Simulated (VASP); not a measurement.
Runs of VASP 6.6.1 on Ti. The structure is that of space group Fm-3m (No. 225), or close to it. The cells are those of the table. 

```tsv
cell	further INCAR settings	gap on the mesh (eV)	pressure (GPa)
a = 2.952, b = 2.871, c = 2.871 Å, angles 58.1, 59.1, 59.1°, 1 atom	ALGO = Fast; EDIFF = 1e-06; NBANDS = 12	none	4.2
a = 2.763, b = 2.872, c = 2.872 Å, angles 62.5, 61.2, 61.2°, 1 atom	ALGO = Fast; EDIFF = 1e-07; NBANDS = 12	none	4.4
a = 2.925, b = 2.871, c = 2.871 Å, angles 58.8, 59.4, 59.4°, 1 atom	ALGO = Fast; EDIFF = 1e-06; NBANDS = 12	none	4.2
a = 2.898, b = 2.871, c = 2.871 Å, angles 59.4, 59.7, 59.7°, 1 atom	ALGO = Fast; EDIFF = 1e-06; NBANDS = 12	none	(a)
```

Alike in all rows: task single point; level PBE; potentials or basis VASP PAW PBE potentials, release 64 (Ti_sv); no spin polarisation; k mesh 20 × 20 × 20; cutoff (eV) 520; smearing gaussian 0.15 eV.

Q: Estimate the missing entries.

A: (a) 4.1.

Caveats: the cell stands under pressure.

A gap of «none» marks levels without a gap at the run's occupations.

Cost: 4 timed runs behind this (PBE single point) took 3.1 to 4.3 min of wall time each, on one MPI rank of Intel Xeon Platinum 8488C (Sapphire Rapids). Launch command: `mpirun -np 1 vasp_std > vasp.out`. The hosts were shared with other jobs.
